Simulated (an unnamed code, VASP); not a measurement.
## Two plane-wave programs on AlP

```xyz
2
Lattice="0.0000 2.7169 2.7169 2.7169 0.0000 2.7169 2.7169 2.7169 0.0000" Properties=species:S:1:pos:R:3 pbc="T T T"
Al    0.0000    0.0000    0.0000
P     1.3584    1.3584    1.3584
```

Alike in both runs: functional LDA; k mesh 8 × 8 × 8; occupations gaussian, width 0.02 eV; no spin polarisation.

The unnamed code relaxed the structure, and its values are those at the end. VASP's run is a single point on that final structure, the one shown.

```csv
,VASP,unnamed code
version,VASP 6.6.1,unnamed code
potentials or method,"VASP PAW LDA potentials, release 64 (Al, P), cutoff 500 eV","scalar-relativistic, plane waves, PAW"
valence electrons in the cell,8,8
```

The unnamed code gave:

```
gap on the k mesh at the Fermi level (eV) : 1.42
least direct gap on the mesh (eV)         : 3.23
pressure (GPa)                            : 0.0
```

Question: Estimate VASP's values.

Answer: gap on the k mesh at the Fermi level (eV): 1.41; least direct gap on the mesh (eV): 3.24; pressure (GPa): 0.1.

LDA's correlation is that of Perdew and Zunger in VASP and of Perdew and Wang (1992) in the unnamed code.

Time and hardware:

- unnamed code: 1.2 s of wall time on 4 threads of an Intel Xeon 6975P-C (Granite Rapids), started by `dft run input.yaml --threads 4 --pin off --max-ram 10240MiB --backend cpu --events-out ev --progress --plain --runs-dir out`.

Each time is that of a single run on a host shared with other jobs, which can slow it. The unnamed code's time covers its whole relaxation, of 4 steps. The unnamed code was a development build. These times show the scale of the cost.
